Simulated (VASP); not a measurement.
Runs of VASP 6.6.1 on P. The structure is that of space group P4/mmm (No. 123), or close to it. The cells are those of the table. The cell was generated, and may not be a known phase.

```tsv
task	cell	k mesh	cutoff (eV)	gap on the mesh (eV)	pressure (GPa)	relaxed volume (Å³/atom)
relaxation of cell and atoms	relaxed from a = 3.411, b = 3.411, c = 5.508 Å, 3 atoms	6 × 6 × 4	600	none	-0.1	(a)
single point	a = 3.565, b = 3.565, c = 3.880 Å, 3 atoms	6 × 6 × 4	520	none	-0.1	-
single point	a = 3.411, b = 3.411, c = 5.508 Å, 3 atoms	6 × 6 × 4	520	none	-10.6	-
relaxation of cell and atoms	relaxed from a = 3.565, b = 3.565, c = 3.880 Å, 3 atoms	14 × 14 × 12	600	none	0.0	16.17
```

Alike in all rows: level PBE; potentials or basis VASP PAW PBE potentials, release 64 (P); no spin polarisation; smearing gaussian 0.1 eV.

Q: Estimate the missing entries.

A: (a) 16.41.

Caveats: some runs use coarse meshes; an odd number of electrons without spin polarisation forces a metal; a magnetic or distorted state may lie lower; the volume moved by over 15 % at a fixed basis, so the end points are rough (at least some runs); the stress differs along the axes, from -15 to -9 GPa (at least some runs).

A gap of «none» marks levels without a gap at the run's occupations.

Wall times with 3 atoms in the input: PBE single point (2 runs), 25 to 48 s each; PBE cell relaxation (2 runs), 3.1 to 10 min each. They ran on one MPI rank of Intel Xeon 8259CL. Launch command: `mpirun -np 1 vasp_std > vasp.out`. Each time covers all that its run computed. The hosts were shared with other jobs.
